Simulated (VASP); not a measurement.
Here is a VASP 6.6.1 calculation.

The input INCAR:

```
SYSTEM = Te
PREC = Accurate ; ENCUT = 520
EDIFF = 1E-8 ; ISMEAR = -1
SIGMA = 0.05 ; LREAL = .FALSE.
LASPH = .TRUE. ; NELM = 100
ALGO = Normal ; ISIF = 2
LWAVE = .FALSE. ; LCHARG = .FALSE.
GGA = PE ; LEFG = .TRUE.
NBANDS = 9
```

The input KPOINTS:

```
regular mesh
0
G
  14 14 14
  0 0 0
```

Contents of POSCAR:

```
Te
1.0
   -1.8872151528      1.8872151528      1.8872151528
    1.8872151528     -1.8872151528      1.8872151528
    1.8872151528      1.8872151528     -1.8872151528
Te
1
Direct
    0.0000000000      0.0000000000      0.0000000000
```

Potentials or basis: VASP PAW PBE potentials, release 64 (Te).

The run is started by

```bash
$ cat potpaw_PBE.64/Te/POTCAR > POTCAR
$ mpirun -np 1 vasp_std > vasp.out
```

(1) Predict the band gap on the k mesh.

(2) Predict the pressure.

Results:

(1) zero (band 3 reaches 11.95 eV, above the bottom of band 4 at 5.51 eV).

(2) 3.8 GPa.

Caveat: without QUAD_EFG the Cq values of the log hold for a quadrupole moment of 1 mb, not for the nuclei; spin-orbit coupling is left out, which moves the levels of the heavy elements.

Run time: the VASP run behind this took 6.1 s of wall time on one MPI rank of Intel Xeon 6975P-C (Granite Rapids). The host was shared with other jobs.
